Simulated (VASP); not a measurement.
Runs of VASP 6.6.1 on InAs. The structure is that of space group F-43m (No. 216), or close to it. The cells are those of the table. 

| task | cell | smearing | gap on the mesh (eV) | pressure (GPa) |
| --- | --- | --- | --- | --- |
| single point | a = 4.122 Å, angles 60.0°, 2 atoms | gaussian 0.02 eV | 0.27 | 7.7 |
| relaxation of cell and atoms | relaxed to 3 GPa from a = 4.197 Å, angles 60.0°, 2 atoms | gaussian 0.1 eV | none | 3.0 |
| single point | a = 4.122 Å, angles 60.0°, 2 atoms | gaussian 0.01 eV | 0.27 | 7.7 |
| single point | a = 4.057 Å, angles 60.0°, 2 atoms | gaussian 0.02 eV | 0.51 | (a) |
| relaxation of cell and atoms | relaxed to 25 GPa from a = 3.991 Å, angles 60.0°, 2 atoms | gaussian 0.02 eV | 0.92 | 25.0 |

Alike in all rows: level PBEsol+D3(BJ); potentials or basis VASP PAW PBE potentials, release 64 (In_d, As); no spin polarisation; k mesh 10 × 10 × 10; cutoff (eV) 500.

**Question.** Fill in the values left out.

**Answer.** (a) 12.7.

Caveats: the PAW data sets were made with another functional, which shifts forces and pressure a little; spin-orbit coupling is left out, which moves the levels of the heavy elements; semilocal functionals underestimate gaps, and a narrow one can read as zero (at least some runs); the cell stands under pressure (at least some runs); the cell is relaxed towards a set pressure, so the run minimises the enthalpy, not the energy (at least some runs).

A k mesh can miss the band edges, and the runs leave out spin-orbit coupling on As, In.

A gap of «none» marks levels without a gap at the run's occupations.

Wall times with 2 atoms in the input: PBEsol+D3(BJ) single point (3 runs), 40 to 44 s each; PBEsol+D3(BJ) cell relaxation (2 runs), 29 to 64 s each. They ran on one MPI rank of Intel Xeon (Emerald Rapids) or Intel Xeon 8481C. Launch command: `mpirun -np 1 vasp_std > vasp.out`. Each time covers all that its run computed. The hosts were shared with other jobs, which can slow a run.
